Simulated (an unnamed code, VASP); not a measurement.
## Two plane-wave programs on Al

```
CELL_PARAMETERS angstrom
5.73794 0.01968 -0.22612
2.99415 0.12336 4.77748
2.84799 -5.01563 -0.22612
ATOMIC_POSITIONS crystal
Al 0.26838 0.95767 0.98567
Al 0.76683 0.51890 0.01107
Al 0.65094 0.02398 0.51423
Al 0.22823 0.50421 0.52392
Al 0.26866 0.01845 0.51268
Al 0.79601 0.49240 0.45640
Al 0.73985 0.98465 0.97999
Al 0.28110 0.49974 0.01603
```

Alike in both runs: task relaxation of cell and atoms; functional PBE; k mesh 6 × 4 × 6; occupations gaussian, width 0.2 eV; no spin polarisation.

```csv
,VASP,unnamed code
version,VASP 6.6.1,unnamed code
potentials or method,"VASP PAW PBE potentials, release 64 (Al)","scalar-relativistic, plane waves, PAW"
plane-wave cutoff (eV),600,420
valence electrons in the cell,24,24
```

```csv
,VASP,unnamed code,unnamed code less VASP
"gap on the k mesh at the Fermi level, each at its own relaxed structure (eV)",none,none,-
relaxed volume (Å³/atom),16.49,16.49,0.000
relaxed length of the cell vector where the two differ most in proportion (Å),5.764,5.764,+0.0008
```

A gap of «none» marks a metal or a gap that the smearing closes.

How long it took:

|  | VASP | unnamed code |
| --- | --- | --- |
| wall time | not given | 179 s |
| run on | 1 core | 1 thread |
| processor | Intel Xeon 6975P-C (Granite Rapids) | Arm Neoverse V2 |
| launch command | `mpirun -np 1 vasp_std > vasp.out` | `dft run input.yaml --threads 1 --pin off --max-ram 2560MiB --backend cpu --events-out ev --progress --plain --runs-dir out` |

Each time is that of a single run on a host shared with other jobs, which can slow it. The unnamed code's time covers its whole relaxation, of 11 steps. The unnamed code was a development build. These times show the scale of the cost.
